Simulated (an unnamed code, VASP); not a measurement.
# Two plane-wave programs on CsI

```xyz
2
Lattice="0.0000 3.9051 3.9051 3.9051 0.0000 3.9051 3.9051 3.9051 0.0000" Properties=species:S:1:pos:R:3 pbc="T T T"
Cs    0.0000    0.0000    0.0000
I     3.9051    3.9051    3.9051
```

Alike in both runs: task single point; functional PBE; k mesh 4 × 4 × 4; no spin polarisation.

|  | VASP | unnamed code |
| --- | --- | --- |
| version | VASP 6.6.1 | unnamed code |
| potentials or method | VASP PAW PBE potentials, release 64 (Cs_sv, I), cutoff 500 eV | scalar-relativistic, plane waves, PAW |
| occupations | gaussian, width 0.01 eV | fixed |
| valence electrons in the cell | 16 | 26 |

|  | VASP | unnamed code | unnamed code less VASP |
| --- | --- | --- | --- |
| gap on the k mesh at the Fermi level (eV) | 3.90 | 3.91 | +0.010 |
| least direct gap on the mesh (eV) | 3.90 | 3.91 | +0.010 |
| pressure (GPa) | 0.2 | 0.2 | -0.02 |

VASP's potentials hold 16 valence electrons a cell and the unnamed code's 26, so a difference there can come from the potentials and not from the codes.

Spin-orbit coupling is off throughout.

How long it took:

|  | VASP | unnamed code |
| --- | --- | --- |
| wall time | not given | 3.1 s |
| run on | 1 core | 1 thread |
| processor | Intel Xeon Platinum 8488C (Sapphire Rapids) | not recorded |
| launch command | `mpirun -np 1 vasp_std > vasp.out` | `dft run input.yaml --threads 1 --pin off --max-ram 1331MiB --backend cpu --events-out ev --progress --plain --runs-dir out` |

Each run was timed once on a shared host, so it is rough. A time includes anything else that the run computed. The unnamed code was a development build. These times show the scale of the cost.
